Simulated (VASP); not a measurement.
Set up this calculation in VASP 6.6.1, as the native input.

- Task: relaxation of cell and atoms
- Functional: PBEsol
- Potentials or basis: VASP PAW PBE potentials, release 64 (Ge_d, O, S)
- Cutoff: 700 eV
- k mesh: 12 × 12 × 1
- Occupations: fermi-dirac, width 0.02 eV
- Spin: no spin polarisation
- Dipole correction: yes
- Further INCAR settings: ALGO = Normal; EDIFF = 1e-07; NELMDL = -8; IBRION = 2; EDIFFG = -0.005; NSW = 80; ISIF = 3

The structure of GeSO lies in POSCAR:

```
GeSO
1.0
    3.1187156318      0.0000000000      0.0000000000
   -1.5593578159      2.7008869643      0.0000000000
    0.0000000000      0.0000000000     29.0143240024
Ge O S
1 1 1
Direct
    0.3333333333      0.6666666667      0.3167606862
    0.6666666667      0.3333333333      0.3529237531
    0.6666666667      0.3333333333      0.2608904036
```

These files were run (other wordings do the same):

INCAR

```
SYSTEM = GeSO
PREC = Accurate ; ENCUT = 700
EDIFF = 1E-7 ; ISMEAR = -1
SIGMA = 0.02 ; LREAL = .FALSE.
LASPH = .TRUE. ; NELM = 120
ALGO = Normal ; ISIF = 3
LWAVE = .FALSE. ; LCHARG = .FALSE.
LDIPOL = .TRUE. ; IDIPOL = 3
DIPOL = 0.5 0.5 0.310 ; GGA = PS
IBRION = 2 ; NSW = 80
EDIFFG = -0.005 ; GGA_COMPAT = .FALSE.
NELMIN = 4 ; NELMDL = -8
LATTICE_CONSTRAINTS = .TRUE. .TRUE. .FALSE.
```

KPOINTS

```
regular mesh
0
G
  12 12 1
  0 0 0
```

Potentials or basis: VASP PAW PBE potentials, release 64 (Ge_d, O, S).

Launch:

```sh
$ cat potpaw_PBE.64/Ge_d/POTCAR potpaw_PBE.64/O/POTCAR potpaw_PBE.64/S/POTCAR > POTCAR
$ mpirun -np 1 vasp_std > vasp.out
```

Results of the run:

The relaxed cell is a = 3.075 Å, b = 3.075 Å, c = 29.014 Å, α = 90.00°, β = 90.00°, γ = 120.00°, the space group after relaxing (to 0.1 Å) is P3m1 (No. 156) and the energy gained by relaxing is 6.7 meV/atom. The ionic steps are 5, the largest force after relaxing is 0.005 eV/Å and the band gap on the k mesh is zero (bands 13 and 14 overlap by 0.25 eV).

Caveat: the relaxation moved the vacuum too, so the length across it says nothing of the material; the PAW data sets were made with another functional, which shifts forces and pressure a little.

Run time: 7.4 min on 1 thread of Intel(R) Xeon(R) 6975P-C (Granite Rapids), on a shared host, peak memory 0.56 GiB.
